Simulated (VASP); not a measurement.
# Ti3Te3Mo2 (Pm-3m) in VASP: notebook

Runs on Ti3Te3Mo2. Level: PBE. Tasks: single point.

Program: VASP 6.6.1. These are calculated values, not measurements. Logs are shortened: lines on timing, memory, paths and dates and some standing lists are left out, and cuts for length are marked.

**1. The cell of the first run**

Symmetry: Pm-3m, No. 221, cubic system. Conventional cell: a = 5.534 Å, b = 5.534 Å, c = 5.534 Å, α = 90.00°, β = 90.00°, γ = 90.00°. Within 3.6 Å of Ti (site symmetry 4/mmm) lie 4 Te at 2.77 Å and 2 Mo at 2.77 Å. Within 3.6 Å of Te (site symmetry 4/mmm) lie 4 Ti at 2.77 Å and 2 Mo at 2.77 Å. Within 3.6 Å of Mo (site symmetry m-3m) lie 6 Te at 2.77 Å. Mo (site symmetry m-3m) has 6 Ti at 2.77 Å within 3.6 Å.

The cell was generated, and may not be a known phase.

**2. Single point, PBE**

Contents of INCAR:

```
PREC = Accurate
ENCUT = 500
EDIFF = 1E-6
ISMEAR = 0
SIGMA = 0.2
LREAL = F
LASPH = T
NELM = 120
ALGO = Normal
ISIF = 2
LWAVE = F
LCHARG = F
GGA = PE
NBANDS = 51
GGA_COMPAT = F
```

Contents of KPOINTS:

```
Automatic mesh
0
Gamma
  3 3 3
```

Contents of POSCAR:

```
Ti3Te3Mo2
1.0
    5.5340630645      0.0000000000      0.0000000000
    0.0000000000      5.5340630645      0.0000000000
    0.0000000000      0.0000000000      5.5340630645
Ti Te Mo
3 3 2
Direct
    0.5000000000      0.0000000000      0.0000000000
    0.0000000000      0.5000000000      0.0000000000
    0.0000000000      0.0000000000      0.5000000000
    0.0000000000      0.5000000000      0.5000000000
    0.5000000000      0.0000000000      0.5000000000
    0.5000000000      0.5000000000      0.0000000000
    0.5000000000      0.5000000000      0.5000000000
    0.0000000000      0.0000000000      0.0000000000
```

Potentials or basis: VASP PAW PBE potentials, release 64 (Ti_sv, Te, Mo_sv).

Started as:

```
$ cat potpaw_PBE.64/Ti_sv/POTCAR potpaw_PBE.64/Te/POTCAR potpaw_PBE.64/Mo_sv/POTCAR > POTCAR
$ mpirun -np 1 vasp_std > vasp.out
```

OUTCAR:

```text
PREC = Accurate
   ENCUT = 500
   EDIFF = 1E-6
   ISMEAR = 0
   LREAL = F
   LASPH = T
   NELM = 120
   ISIF = 2
   GGA = PE

 ion  position               nearest neighbor table
   1  0.500  0.000  0.000-   5 2.77   6 2.77   8 2.77   5 2.77   6 2.77   8 2.77
   2  0.000  0.500  0.000-   4 2.77   6 2.77   8 2.77   4 2.77   8 2.77   6 2.77
   3  0.000  0.000  0.500-   4 2.77   5 2.77   8 2.77   8 2.77   4 2.77   5 2.77
   4  0.000  0.500  0.500-   2 2.77   3 2.77   7 2.77   2 2.77   3 2.77   7 2.77
   5  0.500  0.000  0.500-   1 2.77   3 2.77   7 2.77   1 2.77   7 2.77   3 2.77
   6  0.500  0.500  0.000-   1 2.77   2 2.77   7 2.77   7 2.77   1 2.77   2 2.77
   7  0.500  0.500  0.500-   4 2.77   5 2.77   6 2.77   6 2.77   5 2.77   4 2.77
   8  0.000  0.000  0.000-   1 2.77   2 2.77   3 2.77   3 2.77   2 2.77   1 2.77

  LATTYP: Found a simple cubic cell.
 ALAT       =     5.5340630645

  Lattice vectors:

 A1 = (   5.5340630645,   0.0000000000,   0.0000000000)
 A2 = (   0.0000000000,   5.5340630645,   0.0000000000)
 A3 = (   0.0000000000,   0.0000000000,   5.5340630645)

Analysis of symmetry for initial positions (statically):
=====================================================================
 Subroutine PRICEL returns:
 Original cell was already a primitive cell.

 Routine SETGRP: Setting up the symmetry group for a
 simple cubic supercell.

 Subroutine GETGRP returns: Found 48 space group operations
 (whereof 48 operations were pure point group operations)
 out of a pool of 48 trial point group operations.

The static configuration has the point symmetry O_h .

Analysis of symmetry for dynamics (positions and initial velocities):
=====================================================================
 Subroutine PRICEL returns:
 Original cell was already a primitive cell.

 Routine SETGRP: Setting up the symmetry group for a
 simple cubic supercell.

 Subroutine GETGRP returns: Found 48 space group operations
 (whereof 48 operations were pure point group operations)
 out of a pool of 48 trial point group operations.

The dynamic configuration has the point symmetry O_h .

 Subroutine INISYM returns: Found 48 space group operations
 (whereof 48 operations are pure point group operations),
 and found     1 'primitive' translations

----------------------------------------------------------------------------------------

                                     Primitive cell

  volume of cell :     169.4854

  direct lattice vectors                    reciprocal lattice vectors
     5.534063064  0.000000000  0.000000000     0.180699061  0.000000000  0.000000000
     0.000000000  5.534063064  0.000000000     0.000000000  0.180699061  0.000000000
     0.000000000  0.000000000  5.534063064     0.000000000  0.000000000  0.180699061

  length of vectors
     5.534063064  5.534063064  5.534063064     0.180699061  0.180699061  0.180699061

  position of ions in fractional coordinates (direct lattice)
     0.500000000  0.000000000  0.000000000
     0.000000000  0.500000000  0.000000000
     0.000000000  0.000000000  0.500000000
     0.000000000  0.500000000  0.500000000
     0.500000000  0.000000000  0.500000000
     0.500000000  0.500000000  0.000000000
     0.500000000  0.500000000  0.500000000
     0.000000000  0.000000000  0.000000000

  ion indices of the primitive-cell ions
   primitive index   ion index
                 1           1
                 2           2
                 3           3
                 4           4
                 5           5
                 6           6
                 7           7
                 8           8

----------------------------------------------------------------------------------------

 KPOINTS: Automatic mesh

Automatic generation of k-mesh.
 Grid dimensions read from file:
 generate k-points for:    3    3    3

 Generating k-lattice:

  Cartesian coordinates                     Fractional coordinates (reciprocal lattice)
     0.060233020  0.000000000  0.000000000     0.333333333  0.000000000  0.000000000
     0.000000000  0.060233020  0.000000000     0.000000000  0.333333333  0.000000000
     0.000000000  0.000000000  0.060233020     0.000000000  0.000000000  0.333333333

  Length of vectors
     0.060233020  0.060233020  0.060233020

  Shift w.r.t. Gamma in fractional coordinates (k-lattice)
     0.000000000  0.000000000  0.000000000

 Subroutine IBZKPT returns following result:
 ===========================================

 Found      4 irreducible k-points:

 Following reciprocal coordinates:
            Coordinates               Weight
  0.000000  0.000000  0.000000      1.000000
  0.333333  0.000000  0.000000      6.000000
  0.333333  0.333333  0.000000     12.000000
  0.333333  0.333333  0.333333      8.000000
   k-points           NKPTS =      4   k-points in BZ     NKDIM =      4   number of bands    NBANDS=     51
   number of dos      NEDOS =    301   number of ions     NIONS =      8
   total plane-waves  NPLWV =  64000
   dimension x,y,z NGX =    40 NGY =   40 NGZ =   40
   dimension x,y,z NGXF=    80 NGYF=   80 NGZF=   80
   ions per type =               3   3   2
   NGX,Y,Z   is equivalent  to a cutoff of  12.02, 12.02, 12.02 a.u.
   NGXF,Y,Z  is equivalent  to a cutoff of  24.03, 24.03, 24.03 a.u.
 SYSTEM =  unknown system
   PREC   = accura    normal or accurate (medium, high low for compatibility)
   ISTART =      0    job   : 0-new  1-cont  2-samecut
   ICHARG =      2    charge: 1-file 2-atom 10-const
   ISPIN  =      1    spin polarized calculation?
   LNONCOLLINEAR =      F non collinear calculations
   LSORBIT =      F    spin-orbit coupling
   LASPH  =      T    aspherical Exc in radial PAW
   ENCUT  =  500.0 eV  36.75 Ry    6.06 a.u.  10.09 10.09 10.09*2*pi/ulx,y,z
   NELM   =    120;   NELMIN=  2; NELMDL= -5     # of ELM steps
   EDIFF  = 0.1E-05   stopping-criterion for ELM
   LREAL  =      F    real-space projection
   EDIFFG = 0.1E-04   stopping-criterion for IOM
   NSW    =      0    number of steps for IOM
   IBRION =     -1    ionic relax: 0-MD 1-quasi-New 2-CG
   NFREE  =      0    steps in history (QN), initial steepest desc. (CG)
   ISIF   =      2    stress and relaxation
   ISYM   =      2    0-nonsym 1-usesym 2-fastsym
   POTIM  = 0.5000    time-step for ionic-motion
   TEBEG  =    0.0;   TEEND  =   0.0 temperature during run
   PSTRESS=    0.0 pullay stress
   NELECT =      82.0000    total number of electrons
   NUPDOWN=      -1.0000    fix difference up-down
   EMIN   =  10.00;   EMAX   =-10.00  energy-range for DOS
   EFERMI =   0.00;   METHOD = LEGACY
   ISMEAR =     0;   SIGMA  =   0.20  broadening in eV -4-tet -1-fermi 0-gaus
   EFERMI_NEDOS =   21; number of points for ismear=-14 and -15
   IALGO  =     38    algorithm
   IMIX   =      4    mixing-type and parameters
     AMIX     =   0.40;   BMIX     =  1.00
     AMIX_MAG =   1.60;   BMIX_MAG =  1.00
  volume/ion in A,a.u.               =      21.19       142.97
  Fermi-wavevector in a.u.,A,eV,Ry     =   1.285194  2.428664 22.473063  1.651724
  Thomas-Fermi vector in A             =   2.417343
   LORBIT       =      0    0 simple, 1 ext, 2 COOP (PROOUT), +10 PAW based schemes
   GGA     = PE    functional components
   LHFCALC =     F    Hartree Fock is set to
   AEXX    =    0.0000 exact exchange contribution
   IVDW    =     0    specifies the selected vdW correction
   LEPSILON=     F    determine dielectric tensor
   LRPA    =     F    only Hartree local field effects (RPA)
 non-spin polarized calculation
 Gauss-broadening in eV      SIGMA  =   0.20
  energy-cutoff  :      500.00
  volume of cell :      169.49
 maximum number of plane-waves:      4337
   NGX = 21   NGY = 21   NGZ = 21

 number of electron      82.0000008 magnetization

 Free energy of the ion-electron system (eV)
  ---------------------------------------------------
  ext. energy  EPLUGINS =         0.00000000
  ---------------------------------------------------
  free energy    TOTEN  =       -51.85783865 eV

  energy without entropy =      -51.67759361  energy(sigma->0) =      -51.76771613

 E-fermi :   9.2760     XC(G=0): -11.0579

 val. band max:        9.2150187120   @ k =   0.3333   0.3333   0.3333
 cond. band min:       9.4192238590   @ k =   0.3333   0.3333   0.3333
 fundamental gap:      0.2042051470
 Fermi energy:         9.2759689084

 k-point     1 :       0.0000    0.0000    0.0000
  band No.  band energies     occupation
      1     -51.4555      2.00000
      2     -51.0595      2.00000
      3     -48.0710      2.00000
      4     -48.0703      2.00000
      5     -48.0703      2.00000
      6     -25.6284      2.00000
[... 43 lines left out ...]
     50      10.5829      0.00000
     51      10.6256      0.00000

 k-point     2 :       0.3333    0.0000    0.0000
  band No.  band energies     occupation
      1     -51.4556      2.00000
      2     -51.0592      2.00000
      3     -48.0712      2.00000
      4     -48.0708      2.00000
      5     -48.0704      2.00000
      6     -25.6282      2.00000
[... 43 lines left out ...]
     50      10.3159      0.00000
     51      10.5753      0.00000

 k-point     3 :       0.3333    0.3333    0.0000
  band No.  band energies     occupation
      1     -51.4557      2.00000
      2     -51.0589      2.00000
      3     -48.0713      2.00000
      4     -48.0711      2.00000
      5     -48.0706      2.00000
      6     -25.6280      2.00000
[... 43 lines left out ...]
     50      10.4001      0.00000
     51      10.4123      0.00000

 k-point     4 :       0.3333    0.3333    0.3333
  band No.  band energies     occupation
      1     -51.4557      2.00000
      2     -51.0586      2.00000
      3     -48.0714      2.00000
      4     -48.0712      2.00000
      5     -48.0712      2.00000
      6     -25.6272      2.00000
[... 43 lines left out ...]
     50      10.5397      0.00000
     51      11.1935      0.00000

------------------------ aborting loop because EDIFF is reached ----------------------------------------

  FORCE on cell =-STRESS in cart. coord.  units (eV):
  Direction    XX          YY          ZZ          XY          YZ          ZX
  --------------------------------------------------------------------------------------
  -------------------------------------------------------------------------------------
  Total       -0.4616792     -0.4616792     -0.4616792      0.0000000      0.0000000     -0.0000000
  in kB       -4.3643403     -4.3643403     -4.3643403      0.0000000      0.0000000     -0.0000000
  external PRESSURE =      -4.3643403 kB  Pullay stress =       0.0000000 kB

 VOLUME and BASIS-vectors are now :
 -----------------------------------------------------------------------------
  energy-cutoff  :      500.00
  volume of cell :      169.49
      direct lattice vectors                 reciprocal lattice vectors
     5.534063064  0.000000000  0.000000000     0.180699061  0.000000000  0.000000000
     0.000000000  5.534063064  0.000000000     0.000000000  0.180699061  0.000000000
     0.000000000  0.000000000  5.534063064     0.000000000  0.000000000  0.180699061

 POSITION                                       TOTAL-FORCE (eV/Angst)
 -----------------------------------------------------------------------------------
      2.76703      0.00000      0.00000         0.000000      0.000000      0.000000
      0.00000      2.76703      0.00000         0.000000      0.000000      0.000000
      0.00000      0.00000      2.76703         0.000000      0.000000      0.000000
      0.00000      2.76703      2.76703         0.000000      0.000000      0.000000
      2.76703      0.00000      2.76703         0.000000      0.000000      0.000000
      2.76703      2.76703      0.00000         0.000000      0.000000      0.000000
      2.76703      2.76703      2.76703         0.000000      0.000000      0.000000
      0.00000      0.00000      0.00000         0.000000      0.000000      0.000000
 -----------------------------------------------------------------------------------
    total drift:                                0.000000      0.000000     -0.000000

  FREE ENERGIE OF THE ION-ELECTRON SYSTEM (eV)
  ---------------------------------------------------
  free  energy   TOTEN  =       -51.8578386532 eV

  energy  without entropy=      -51.6775936138  energy(sigma->0) =      -51.76771613
```

Run time: 78 s. Hardware: 1 thread of Intel Xeon (Emerald Rapids), shared host; peak memory 0.26 GiB.

Results:

```yaml
Free_energy: -51.8578 eV
Pressure: -0.4 GPa
Band_gap_on_the_k_mesh: zero (bands 41 and 42 overlap by 0.40 eV)
```

Caveat: the k points lie up to 0.38 Å⁻¹ apart; spin-orbit coupling is left out, which moves the levels of the heavy elements.

**3. Single point, PBE**

Contents of INCAR:

```
PREC = Accurate
ENCUT = 500
EDIFF = 1E-6
ISMEAR = 0
SIGMA = 0.2
LREAL = False
LASPH = True
NELM = 120
ALGO = Normal
ISIF = 2
LWAVE = False
LCHARG = True
GGA = PE
LELF = True
LVHAR = True
NBANDS = 51
GGA_COMPAT = False
```

KPOINTS is that of step 2.

Contents of POSCAR:

```
Ti3Te3Mo2
1.0
    5.5314894772      0.0000000000      0.0000000000
    0.0000000000      5.5314894772      0.0000000000
    0.0000000000      0.0000000000      5.5314894772
Ti Te Mo
3 3 2
Direct
    0.0000000000      0.5000000000      0.5000000000
    0.5000000000      0.0000000000      0.5000000000
    0.5000000000      0.5000000000      0.0000000000
    0.5000000000      0.0000000000      0.0000000000
    0.0000000000      0.5000000000      0.0000000000
    0.0000000000      0.0000000000      0.5000000000
    0.0000000000      0.0000000000      0.0000000000
    0.5000000000      0.5000000000      0.5000000000
```

Potentials or basis: VASP PAW PBE potentials, release 64 (Ti_sv, Te, Mo_sv).

Started as:

```
$ cat potpaw_PBE.64/Ti_sv/POTCAR potpaw_PBE.64/Te/POTCAR potpaw_PBE.64/Mo_sv/POTCAR > POTCAR
$ mpirun -np 1 vasp_std > vasp.out
```

It took 55 s on 1 thread of Intel Xeon 8481C, shared host; peak memory 0.26 GiB.

Results (log left out):

```
Free energy            : -51.8583 eV
Pressure               : -0.3 GPa
Band gap on the k mesh : zero (bands 41 and 42 overlap by 0.40 eV)
```

Levels at points of the mesh, in eV from the Fermi level:
| k point | band 39 | band 40 | band 41 | band 42 | band 43 | band 44 |
| --- | --- | --- | --- | --- | --- | --- |
| (0.00, 0.00, 0.00) | -1.26 | -1.26 | -1.26 | -0.46 | -0.46 | 0.30 |

Caveat: the k points lie up to 0.38 Å⁻¹ apart; spin-orbit coupling is left out, which moves the levels of the heavy elements.

The gap in the log of VASP goes by the Fermi energy; the results here count the filled bands.